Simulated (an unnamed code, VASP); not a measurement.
**One calculation of SrGa3, two programs**

```
CELL_PARAMETERS angstrom
4.52848 0.00000 0.00000
0.00000 4.52848 0.00000
0.00000 0.00000 4.52848
ATOMIC_POSITIONS crystal
Sr 0.00000 0.00000 0.00000
Ga 0.00000 0.50000 0.50000
Ga 0.50000 0.50000 0.00000
Ga 0.50000 0.00000 0.54416
```

Alike in both runs: task single point; functional PBE; k mesh 8 × 8 × 8; occupations gaussian, width 0.05 eV; no spin polarisation.

|  | VASP | unnamed code |
| --- | --- | --- |
| version | VASP 6.6.1 | unnamed code |
| potentials or method | VASP PAW PBE potentials, release 64 (Sr_sv, Ga_d), cutoff 520 eV | scalar-relativistic, plane waves, PAW |
| valence electrons in the cell | 49 | 49 |

```tsv
	VASP	unnamed code	unnamed code less VASP
gap on the k mesh at the Fermi level (eV)	none	none	-
pressure (GPa)	0.4	0.3	-0.11
traceless stress, the component that is largest in VASP (GPa)	-0.27	-0.27	+0.003
rms of the force components (eV/Å)	0.227	0.224	-0.0025
```

Atom by atom the forces differ by 0.003 eV/Å (rms over components). A gap of «none» marks a metal or a gap that the smearing closes.

Time and hardware:

- unnamed code: 20 s of wall time on 2 threads of an Arm Neoverse V1, started by `dft run input.yaml --threads 2 --pin off --max-ram 2662MiB --backend cpu --events-out ev --progress --plain --runs-dir out`.

Each time is that of a single run on a host shared with other jobs, which can slow it. A time includes anything else that the run computed. The unnamed code was a development build. These times show the scale of the cost.
